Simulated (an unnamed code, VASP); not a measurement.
One calculation of Ga, two programs

Contents of INCAR:

```
SYSTEM = Ga
PREC = Accurate
ENCUT = 520
EDIFF = 1E-8
ISMEAR = -1
SIGMA = 0.08
LREAL = .False.
LASPH = .True.
NELM = 80
ALGO = Normal
ISIF = 2
LWAVE = .False.
LCHARG = .False.
LEFG = .True.
NBANDS = 20
```

KPOINTS

```
regular mesh
0
Gamma
  12 12 10
  0 0 0
```

Contents of POSCAR:

```
Ga
1.0
    1.4355000000     -4.0243500000      0.0000000000
    1.4355000000      4.0243500000      0.0000000000
    0.0000000000      0.0000000000      3.1700000000
Ga
2
Direct
    0.8670000000      0.1330000000      0.2500000000
    0.1330000000      0.8670000000      0.7500000000
```

Input for the unnamed code:

```yaml
crystal:
  lattice:
    - [1.4355, -4.02435, 0.0]
    - [1.4355, 4.02435, 0.0]
    - [0.0, 0.0, 3.17]
  atoms:
    - { symbol: Ga, position: [0.867, 0.133, 0.25] }
    - { symbol: Ga, position: [0.133, 0.867, 0.75] }
kpoints:
  mp_grid: { grid: [12, 12, 10] }
scf:
  occupations: { method: fermi_dirac, width: 0.08 }
hamiltonian:
  xc: lda
  pseudopotentials: { kind: all_electron, datasets: crystal }
output:
  forces: true
  stress: true
  eigenvalues: true
  efg: { contact_densities: true }
```

Change from the starting cell: equal xx and yy strain of -1 %, crystal datasets.

Alike in both runs: task electric field gradients; functional LDA; k mesh 12 × 12 × 10; occupations fermi-dirac, width 0.08 eV; no spin polarisation.

|  | VASP | unnamed code |
| --- | --- | --- |
| version | VASP 6.6.1 | unnamed code |
| potentials or method | VASP PAW LDA potentials, release 64 (Ga_d), cutoff 520 eV | all-electron PAW with datasets made for the crystal, scalar-relativistic |

|  | VASP | unnamed code | unnamed code less VASP |
| --- | --- | --- | --- |
| pressure (GPa) | -2.9 | -2.9 | -0.06 |
| traceless stress, the component that is largest in VASP (GPa) | -2.13 | -2.12 | +0.010 |
| rms of the force components (eV/Å) | 0.109 | 0.107 | -0.0020 |
| size of Vzz on the site where it differs most (V/Å²) | 27.8 | 28.6 | +0.71 |

LDA's correlation is that of Perdew and Zunger in VASP and of Perdew and Wang (1992) in the unnamed code. Atom by atom the forces differ by 0.002 eV/Å (rms over components). The unnamed code ran all-electron here, and VASP with PAW potentials. The unnamed code's warnings: printed levels off.

Cost of the runs:

|  | unnamed code | VASP |
| --- | --- | --- |
| wall time | 54 s | not given |
| run on | 1 thread | 1 core |
| processor | Arm Neoverse V1 | Intel Xeon Platinum 8488C (Sapphire Rapids) |
| launch command | `dft run input.yaml --threads 1 --pin off --max-ram 3072MiB --backend cpu --events-out ev --progress --plain --runs-dir out` | `mpirun -np 1 vasp_std > vasp.out` |

Each run was timed once on a shared host, so it is rough. A time includes anything else that the run computed. The unnamed code was a development build.
